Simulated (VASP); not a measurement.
**Co: single point with PBE**

Crystal: Co.

```
CELL_PARAMETERS angstrom
0.00000 1.68152 1.68152
1.68152 0.00000 1.68152
1.68152 1.68152 0.00000
ATOMIC_POSITIONS crystal
Co 0.00000 0.00000 0.00000
```

This isn't the form of Co at room conditions, which is hcp.

| Property | Result |
| --- | --- |
| Program | VASP 6.6.1 |
| Task | single point |
| Functional | PBE |
| Potentials or basis | VASP PAW PBE potentials, release 64 (Co) |
| Cutoff | 600 eV |
| k mesh | 18 × 18 × 18 |
| Occupations | fermi-dirac, width 0.1 eV |
| Spin | no spin polarisation |

| Item | Value |
| --- | --- |
| Pressure | 24.1 GPa |
| Band gap on the k mesh | zero (an odd number of electrons rules out a gap without spin polarisation) |

Levels at points of the mesh, in eV from the Fermi level:
```tsv
k point	band 1	band 2	band 3	band 4	band 5	band 6	band 7	band 8
(0.00, 0.00, 0.00)	-9.65	-2.16	-2.16	-2.16	-0.64	-0.64	24.14	29.75
(0.50, 0.00, 0.00)	-5.36	-2.24	-2.24	-0.22	0.39	0.39	7.93	22.69
(0.50, 0.50, 0.00)	-5.40	-4.67	0.37	0.65	0.65	2.96	11.56	16.55
```

It took 28 s on 1 thread of Intel Xeon 8259CL (shared host), peak memory 0.15 GiB.

Caveat: the cell stands under pressure; the run has no spin polarisation. Spin polarisation is off, so any magnetic state and its effect on volume and gap are missing.
